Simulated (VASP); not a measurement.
# Mg7Cr16O32 (a cell with a defect) in VASP: single point with PBE+U

Aim: the single point of Mg7Cr16O32 (a cell with a defect) with PBE+U.

Everything below comes from runs of VASP 6.6.1. Logs are shortened: lines on timing, memory, paths and dates and some standing lists are left out, and cuts for length are marked.

### 1 The cell of the first run

The cell holds a defect, 55 atoms: a = 8.511 Å, b = 8.511 Å, c = 8.511 Å, α = 90.00°, β = 90.00°, γ = 90.00°.

### 2 Single point, PBE+U, collinear spin, antiferromagnetic start

File INCAR:

```
SYSTEM = Mg7Cr16O32
PREC     = Accurate       ! precision mode
ENCUT    = 520            ! plane-wave cutoff, eV
EDIFF    = 1E-6           ! SCF threshold, eV
ISMEAR   = 0              ! smearing method
SIGMA    = 0.02           ! smearing width, eV
LREAL    = Auto         
LASPH    = .True.         ! aspherical terms in the spheres
NELM     = 200            ! most SCF steps
ALGO     = Normal         ! electronic algorithm
ISIF     = 2              ! what is computed and relaxed
LWAVE    = .False.        ! write WAVECAR
LCHARG   = .True.         ! write CHGCAR
ISPIN    = 2              ! spin polarisation
MAGMOM   = 0 0 0 0 0 0 0 3 3 3 3 -3 -3 -3 -3 3 3 3 3 -3 -3 -3 -3 0 0 0 0 0 0 0 0 0 0 0 0 0 0 0 0 0 0 0 0 0 0 0 0 0 0 0 0 0 0 0 0 ! initial moments
LORBIT   = 11             ! projections on sites
LMAXMIX  = 4              ! l up to which the mixer works
LDAU     = .True.         ! DFT+U
LDAUTYPE = 2            
LDAUL    = -1 2 -1        ! shell
LDAUU    = 0 3.7 0        ! U, eV
LDAUJ    = 0 0 0        
LDAUPRINT= 1            
GGA      = PE             ! functional
LELF     = .True.         ! ELF
LVHAR    = .True.       
NBANDS   = 236            ! bands
NELECT   = 400.0        
GGA_COMPAT= .False.
```

File KPOINTS:

```
Automatic mesh
0
Gamma
  1 1 1
  0 0 0
```

File POSCAR:

```
Mg7Cr16O32
1.0
    8.5106352000      0.0000000000      0.0000000000
    0.0000000000      8.5106352000      0.0000000000
    0.0000000000      0.0000000000      8.5106352000
Mg Cr O
7 16 32
Direct
    0.4949567457      0.4949567457      0.0052498477
    0.4949567449      0.0050432551      0.4947501504
    0.0050432551      0.4949567449      0.4947501504
    0.0050432543      0.0050432543      0.0052498477
    0.7500000000      0.7500000000      0.2499999993
    0.7500000000      0.2500000000      0.7500000011
    0.2500000000      0.7500000000      0.7500000011
    0.6253184292      0.6253184292      0.6252634192
    0.1245926277      0.1245926277      0.6233663976
    0.1244972913      0.6231783345      0.1244497175
    0.6231783345      0.1244972913      0.1244497175
    0.6231783355      0.3755027076      0.3755502841
    0.1244972924      0.8768216645      0.3755502841
    0.1245926267      0.3754073733      0.8766336051
    0.6253184294      0.8746815706      0.8747365770
    0.3754073723      0.3754073723      0.6233663976
    0.8746815708      0.8746815708      0.6252634192
    0.8768216655      0.3755027087      0.1244497175
    0.3755027087      0.8768216655      0.1244497175
    0.3755027076      0.6231783355      0.3755502841
    0.8768216645      0.1244972924      0.3755502841
    0.8746815706      0.6253184294      0.8747365770
    0.3754073733      0.1245926267      0.8766336051
    0.8644962322      0.8644962322      0.8652458222
    0.3628507312      0.3628507312      0.8649826093
    0.3628617808      0.8642069317      0.3635417814
    0.8642069317      0.3628617808      0.3635417814
    0.3878872835      0.6155657217      0.6165368394
    0.8844342783      0.1121127165      0.6165368394
    0.8839861609      0.6160138391      0.1126898191
    0.3956784943      0.1043215057      0.1051793322
    0.6355037678      0.6355037678      0.8652458222
    0.1371492688      0.1371492688      0.8649826093
    0.1371382192      0.6357930683      0.3635417814
    0.6357930683      0.1371382192      0.3635417814
    0.6155657217      0.3878872835      0.6165368394
    0.1121127165      0.8844342783      0.6165368394
    0.1043215057      0.3956784943      0.1051793322
    0.6160138391      0.8839861609      0.1126898191
    0.8644962312      0.6355037688      0.6347541741
    0.3628507309      0.1371492691      0.6350173911
    0.3628617821      0.6357930688      0.1364582208
    0.8642069312      0.1371382179      0.1364582208
    0.3956784904      0.3956784904      0.3948206658
    0.8839861621      0.8839861621      0.3873101761
    0.8844342773      0.3878872831      0.8834631630
    0.3878872831      0.8844342773      0.8834631630
    0.6355037688      0.8644962312      0.6347541741
    0.1371492691      0.3628507309      0.6350173911
    0.1371382179      0.8642069312      0.1364582208
    0.6357930688      0.3628617821      0.1364582208
    0.6160138379      0.6160138379      0.3873101761
    0.1043215096      0.1043215096      0.3948206658
    0.1121127169      0.6155657227      0.8834631630
    0.6155657227      0.1121127169      0.8834631630
```

Potentials or basis: VASP PAW PBE potentials, release 64 (Mg, Cr_pv, O).

Launch:

```console
cat potpaw_PBE.64/Mg/POTCAR potpaw_PBE.64/Cr_pv/POTCAR potpaw_PBE.64/O/POTCAR > POTCAR
mpirun -np 1 vasp_gam > vasp.out
```

OUTCAR:

```text
SYSTEM = Mg7Cr16O32
   PREC = Accurate
   ENCUT = 520
   EDIFF = 1E-6
   ISMEAR = 0
   LREAL = Auto
   LASPH = .True.
   NELM = 200
   ISIF = 2
   ISPIN = 2
   LORBIT = 11
   GGA = PE
   NELECT = 400.0

 ion  position               nearest neighbor table
   1  0.495  0.495  0.005-  42 1.99  51 1.99  25 1.99  32 2.07
   2  0.495  0.005  0.495-  26 1.99  35 1.99  41 1.99  48 2.07
   3  0.005  0.495  0.495-  27 1.99  34 1.99  49 1.99  40 2.07
   4  0.005  0.005  0.005-  43 1.99  50 1.99  33 1.99  24 2.07
   5  0.750  0.750  0.250-  45 1.99  52 1.99  30 1.99  39 1.99
   6  0.750  0.250  0.750-  46 1.99  55 1.99  29 1.99  36 1.99
   7  0.250  0.750  0.750-  47 1.99  54 1.99  28 1.99  37 1.99
   8  0.625  0.625  0.625-  28 2.02  36 2.02  52 2.03  48 2.04  40 2.04  32 2.05  17 3.00  15 3.00
                            22 3.00  20 3.01  12 3.01  16 3.01
   9  0.125  0.125  0.623-  53 1.96  49 2.03  41 2.03  37 2.05  29 2.05  33 2.06  13 2.98  21 2.98
                            17 3.01  16 3.02  14 3.03  23 3.03
  10  0.124  0.623  0.124-  38 1.95  42 2.03  34 2.04  30 2.05  54 2.05  50 2.06  18 2.98  14 2.98
                            22 3.01  20 3.02  19 3.04  13 3.04
  11  0.623  0.124  0.124-  31 1.95  51 2.03  35 2.04  39 2.05  55 2.05  43 2.06  19 2.98  23 2.98
                            15 3.01  12 3.02  18 3.04  21 3.04
  12  0.623  0.376  0.376-  44 1.95  35 2.03  51 2.04  52 2.05  36 2.05  27 2.06  20 2.98  16 2.98
                             8 3.01  11 3.02  21 3.04  18 3.04
[... 40 lines left out ...]
  42  0.363  0.636  0.136-   1 1.99  10 2.03  20 2.04  19 2.06
  43  0.864  0.137  0.136-   4 1.99  18 2.03  21 2.04  11 2.06
  44  0.396  0.396  0.395-  12 1.95  20 1.95  16 1.96
  45  0.884  0.884  0.387-   5 1.99  17 2.03  13 2.05  21 2.05
  46  0.884  0.388  0.883-   6 1.99  22 2.02  14 2.05  18 2.05
  47  0.388  0.884  0.883-   7 1.99  15 2.02  23 2.05  19 2.05
  48  0.636  0.864  0.635-   8 2.04  17 2.04  15 2.05   2 2.07
  49  0.137  0.363  0.635-   3 1.99   9 2.03  16 2.03  14 2.06
  50  0.137  0.864  0.136-   4 1.99  19 2.03  13 2.04  10 2.06
  51  0.636  0.363  0.136-   1 1.99  11 2.03  12 2.04  18 2.06
  52  0.616  0.616  0.387-   5 1.99   8 2.03  12 2.05  20 2.05
  53  0.104  0.104  0.395-  13 1.95  21 1.95   9 1.96
  54  0.112  0.616  0.883-   7 1.99  22 2.02  14 2.05  10 2.05
  55  0.616  0.112  0.883-   6 1.99  15 2.02  23 2.05  11 2.05

  LATTYP: Found a simple cubic cell.
 ALAT       =     8.5106352000

  Lattice vectors:

 A1 = (   8.5106352000,   0.0000000000,   0.0000000000)
 A2 = (   0.0000000000,   8.5106352000,   0.0000000000)
 A3 = (   0.0000000000,   0.0000000000,   8.5106352000)

Analysis of symmetry for initial positions (statically):
=====================================================================
 Subroutine PRICEL returns:
 Original cell was already a primitive cell.

 Routine SETGRP: Setting up the symmetry group for a
 simple cubic supercell.

 Subroutine GETGRP returns: Found  8 space group operations
 (whereof  2 operations were pure point group operations)
 out of a pool of 48 trial point group operations.

The static configuration has the point symmetry C_1h.
 The point group associated with its full space group is D_2d.

Analysis of symmetry for dynamics (positions and initial velocities):
=====================================================================
 Subroutine PRICEL returns:
 Original cell was already a primitive cell.

 Routine SETGRP: Setting up the symmetry group for a
 simple cubic supercell.

 Subroutine GETGRP returns: Found  8 space group operations
 (whereof  2 operations were pure point group operations)
 out of a pool of 48 trial point group operations.

The dynamic configuration has the point symmetry C_1h.
 The point group associated with its full space group is D_2d.
[... 757 lines left out ...]
  o =  0.0455  v = -0.0000  0.7068 -0.0000  0.7068 -0.0303  0.0000  0.0000  0.0000  0.0000  0.0000      0.0000  0.0000  0.0000  0.0000  0.0000  0.0000  0.0000  0.0000  0.0000  0.0000
  o =  0.0547  v =  0.2033  0.6884  0.1040 -0.6884 -0.0000  0.0000  0.0000  0.0000  0.0000  0.0000      0.0000  0.0000  0.0000  0.0000  0.0000  0.0000  0.0000  0.0000  0.0000  0.0000
  o =  0.2007  v =  0.0000  0.0214  0.0000  0.0214  0.9995  0.0000  0.0000  0.0000  0.0000  0.0000      0.0000  0.0000  0.0000  0.0000  0.0000  0.0000  0.0000  0.0000  0.0000  0.0000
  o =  0.2244  v =  0.0345 -0.0801  0.9930  0.0801 -0.0000  0.0000  0.0000  0.0000  0.0000  0.0000      0.0000  0.0000  0.0000  0.0000  0.0000  0.0000  0.0000  0.0000  0.0000  0.0000
  o =  0.2727  v =  0.0000  0.0000  0.0000  0.0000  0.0000 -0.0000 -0.0170 -0.0000 -0.0170 -0.9997      0.0000  0.0000  0.0000  0.0000  0.0000  0.0000  0.0000  0.0000  0.0000  0.0000
  o =  0.3158  v =  0.0000  0.0000  0.0000  0.0000  0.0000  0.0259 -0.0641  0.9955  0.0641 -0.0000      0.0000  0.0000  0.0000  0.0000  0.0000  0.0000  0.0000  0.0000  0.0000  0.0000
  o =  0.9493  v =  0.0000  0.0000  0.0000  0.0000  0.0000  0.0000 -0.7069 -0.0000 -0.7069  0.0241      0.0000  0.0000  0.0000  0.0000  0.0000  0.0000  0.0000  0.0000  0.0000  0.0000
  o =  0.9499  v =  0.0000  0.0000  0.0000  0.0000  0.0000  0.8515 -0.3675 -0.0694  0.3675 -0.0000      0.0000  0.0000  0.0000  0.0000  0.0000  0.0000  0.0000  0.0000  0.0000  0.0000
  o =  0.9547  v =  0.0000  0.0000  0.0000  0.0000  0.0000  0.5237  0.6007  0.0638 -0.6007  0.0000      0.0000  0.0000  0.0000  0.0000  0.0000  0.0000  0.0000  0.0000  0.0000  0.0000

 number of electron     400.0000245 magnetization      -0.0000000

 Free energy of the ion-electron system (eV)
  ---------------------------------------------------
  ext. energy  EPLUGINS =         0.00000000
  ---------------------------------------------------
  free energy    TOTEN  =      -398.22086845 eV

  energy without entropy =     -398.22086845  energy(sigma->0) =     -398.22086845

 E-fermi :   4.2496     XC(G=0): -10.8176

 val. band max:        4.0391023449   @ k =   0.0000   0.0000   0.0000
 cond. band min:       6.6898821466   @ k =   0.0000   0.0000   0.0000
 fundamental gap:      2.6507798017
 Fermi energy:         4.2495995188

 spin component 1

 k-point     1 :       0.0000    0.0000    0.0000
  band No.  band energies     occupation
      1     -39.9724      1.00000
      2     -39.9393      1.00000
      3     -39.8865      1.00000
      4     -39.8845      1.00000
      5     -39.8779      1.00000
      6     -39.8604      1.00000
[... 204 lines left out ...]
    211       7.8039      0.00000
    212       7.8073      0.00000
 Fermi energy:         4.2495995188

 spin component 2

 k-point     1 :       0.0000    0.0000    0.0000
  band No.  band energies     occupation
      1     -39.9724      1.00000
      2     -39.9393      1.00000
      3     -39.8865      1.00000
      4     -39.8845      1.00000
      5     -39.8778      1.00000
      6     -39.8604      1.00000
[... 204 lines left out ...]
    211       7.8039      0.00000
    212       7.8073      0.00000
 [bands above 212 left out]

------------------------ aborting loop because EDIFF is reached ----------------------------------------

  FORCE on cell =-STRESS in cart. coord.  units (eV):
  Direction    XX          YY          ZZ          XY          YZ          ZX
  --------------------------------------------------------------------------------------
  -------------------------------------------------------------------------------------
  Total       15.8369231     15.8369231     11.7864956      0.0000000     -0.0000000     -0.0000000
  in kB       41.1619047     41.1619047     30.6343983      0.0000000     -0.0000000     -0.0000000
  external PRESSURE =      37.6527359 kB  Pullay stress =       0.0000000 kB

 VOLUME and BASIS-vectors are now :
 -----------------------------------------------------------------------------
  energy-cutoff  :      520.00
  volume of cell :      616.43
      direct lattice vectors                 reciprocal lattice vectors
     8.510635200  0.000000000  0.000000000     0.117500043  0.000000000  0.000000000
     0.000000000  8.510635200  0.000000000     0.000000000  0.117500043  0.000000000
     0.000000000  0.000000000  8.510635200     0.000000000  0.000000000  0.117500043

 POSITION                                       TOTAL-FORCE (eV/Angst)
 -----------------------------------------------------------------------------------
      4.21240      4.21240      0.04468        -0.002064     -0.002064      0.001248
      4.21240      0.04292      4.21064        -0.002064      0.002064     -0.001248
      0.04292      4.21240      4.21064         0.002064     -0.002064     -0.001248
      0.04292      0.04292      0.04468         0.002064      0.002064      0.001248
      6.38298      6.38298      2.12766         0.000000      0.000000      0.000000
      6.38298      2.12766      6.38298         0.000000      0.000000      0.000000
[... 47 lines left out ...]
      0.95415      5.23886      7.51883         0.134357      0.131609     -0.121574
      5.23886      0.95415      7.51883         0.131609      0.134357     -0.121574
 -----------------------------------------------------------------------------------
    total drift:                               -0.000070     -0.000070     -0.000398

  FREE ENERGIE OF THE ION-ELECTRON SYSTEM (eV)
  ---------------------------------------------------
  free  energy   TOTEN  =      -398.2208684453 eV

  energy  without entropy=     -398.2208684453  energy(sigma->0) =     -398.22086845

 total charge

# of ion       s       p       d       tot
------------------------------------------
    1        0.154   0.166   0.068   0.387
    2        0.154   0.166   0.068   0.387
    3        0.154   0.166   0.068   0.387
    4        0.154   0.166   0.068   0.387
    5        0.158   0.173   0.071   0.403
    6        0.157   0.172   0.071   0.400
[... 47 lines left out ...]
   54        1.549   3.522   0.000   5.071
   55        1.549   3.522   0.000   5.071
--------------------------------------------------
tot         55.397 215.017  64.138 334.552

 magnetization (x)

# of ion       s       p       d       tot
------------------------------------------
    1       -0.000  -0.000  -0.000  -0.001
    2        0.000   0.000   0.000   0.001
    3        0.000   0.000   0.000   0.001
    4       -0.000  -0.000  -0.000  -0.001
    5        0.000   0.000   0.000   0.000
    6        0.000   0.000   0.000   0.000
[... 47 lines left out ...]
   54        0.001   0.004   0.000   0.005
   55        0.001   0.004   0.000   0.005
--------------------------------------------------
tot          0.000   0.000   0.000   0.000
```

Wall time 23 min (1 thread of Intel Xeon 8259CL, shared host); peak memory 0.81 GiB.

What came out:

```
Free energy                                           : -398.2209 eV
Largest force                                         : 0.257 eV/Å
Net moment                                            : 0.00 μB per cell
Site moments                                          : Mg -0.00, +0.00 (each value once); Cr +2.93, +2.92, -2.92, -2.93 (each value once); O +0.01, -0.01 (each value once) μB
Valence electrons inside the program's atomic spheres : Mg 0.39, 0.40 (each value once); Cr 10.59, 10.61 (each value once); O 5.06, 5.07, 5.05 (each value once)
```

Forces on the atoms (eV/Å):
```
Mg  -0.002 -0.002  0.001
Mg  -0.002  0.002 -0.001
Mg   0.002 -0.002 -0.001
Mg   0.002  0.002  0.001
Mg   0.000  0.000  0.000
Mg   0.000  0.000  0.000
Mg   0.000  0.000  0.000
Cr   0.009  0.009  0.010
Cr   0.006  0.006  0.069
Cr   0.006  0.082  0.007
Cr   0.082  0.006  0.007
Cr   0.082 -0.006 -0.007
Cr   0.006 -0.082 -0.007
Cr   0.006 -0.006 -0.069
Cr   0.009 -0.009 -0.010
Cr  -0.006 -0.006  0.069
Cr  -0.009 -0.009  0.010
Cr  -0.082 -0.006  0.007
Cr  -0.006 -0.082  0.007
Cr  -0.006  0.082 -0.007
Cr  -0.082  0.006 -0.007
Cr  -0.009  0.009 -0.010
Cr  -0.006  0.006 -0.069
O    0.118  0.118  0.108
O    0.139  0.139  0.062
O    0.138  0.067  0.128
O    0.067  0.138  0.128
O   -0.134  0.132  0.122
O   -0.132  0.134  0.122
O   -0.127  0.127  0.127
O   -0.152  0.152  0.140
O   -0.118 -0.118  0.108
O   -0.139 -0.139  0.062
O   -0.138 -0.067  0.128
O   -0.067 -0.138  0.128
O    0.132 -0.134  0.122
O    0.134 -0.132  0.122
O    0.152 -0.152  0.140
O    0.127 -0.127  0.127
O    0.118 -0.118 -0.108
O    0.139 -0.139 -0.062
O    0.138 -0.067 -0.128
O    0.067 -0.138 -0.128
O   -0.152 -0.152 -0.140
O   -0.127 -0.127 -0.127
O   -0.132 -0.134 -0.122
O   -0.134 -0.132 -0.122
O   -0.118  0.118 -0.108
O   -0.139  0.139 -0.062
O   -0.138  0.067 -0.128
O   -0.067  0.138 -0.128
O    0.127  0.127 -0.127
O    0.152  0.152 -0.140
O    0.134  0.132 -0.122
O    0.132  0.134 -0.122
```

Eigenvalues of the final occupation matrices:
```tsv
site	spin	trace	eigenvalues
site 8 d	1	3.44	0.29 0.30 0.95 0.95 0.95
site 8 d	2	0.56	0.05 0.05 0.05 0.21 0.21
site 9 d	1	3.44	0.27 0.32 0.95 0.95 0.95
site 9 d	2	0.57	0.04 0.05 0.05 0.20 0.22
site 10 d	1	3.45	0.28 0.32 0.95 0.95 0.95
site 10 d	2	0.57	0.04 0.05 0.06 0.19 0.23
site 11 d	1	3.45	0.28 0.32 0.95 0.95 0.95
site 11 d	2	0.57	0.04 0.05 0.06 0.19 0.23
site 12 d	1	0.57	0.04 0.05 0.06 0.19 0.23
site 12 d	2	3.45	0.28 0.32 0.95 0.95 0.95
site 13 d	1	0.57	0.04 0.05 0.06 0.19 0.23
site 13 d	2	3.45	0.28 0.32 0.95 0.95 0.95
```

Caveat: the k points lie up to 0.74 Å⁻¹ apart; the cell carries a net charge on a neutralising background, which shifts energy and pressure; the cell is charged against a uniform background, so pressure and absolute levels hang on convention. The state reached can hang on the start; a lower one may exist.
